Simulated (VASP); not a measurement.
A run of VASP 6.6.1 is set up as follows.

The input INCAR:

```
SYSTEM = CO
PREC = Accurate ; ENCUT = 520
EDIFF = 1E-6 ; ISMEAR = 0
SIGMA = 0.1 ; LREAL = .False.
LASPH = .True. ; NELM = 100
ALGO = Normal ; ISIF = 2
LWAVE = .False. ; LCHARG = .False.
LDIPOL = .True. ; IDIPOL = 3
DIPOL = 0.5 0.5 0.648 ; GGA = PE
IVDW = 12 ; NBANDS = 12
```

Contents of KPOINTS:

```
Automatic mesh
0
Gamma
  4 4 1
  0 0 0
```

File POSCAR:

```
CO
1.0
    5.0393684365      0.0000000000      0.0000000000
    0.0000000000      5.0393684365      0.0000000000
    0.0000000000      0.0000000000     24.4950573916
C O
1 1
Direct
    0.0000000000      0.0000000000      0.6245477561
    0.0000000000      0.0000000000      0.6714862940
```

Potentials or basis: VASP PAW PBE potentials, release 64 (C, O).

Launch:

```console
$ cat potpaw_PBE.64/C/POTCAR potpaw_PBE.64/O/POTCAR > POTCAR
$ mpirun -np 1 vasp_std > vasp.out
```

**Question.** What does it give for the gap between the frontier levels?

**Answer.** 6.63 eV (least direct gap 6.67 eV).

**Question.** Predict the dispersion energy per atom.

**Answer.** -0.010 eV.

**Question.** Predict the largest force.

**Answer.** 0.708 eV/Å.

Forces in eV/Å, atoms in the order of the input:
```
C    0.000  0.000  0.708
O    0.000  0.000 -0.708
```

Time and hardware: the PBE+D3(BJ) single point behind this (2 atoms in its input) needed 2.3 min of wall time on one MPI rank of virtual AMD Turin. The host was shared, so the time is rough.
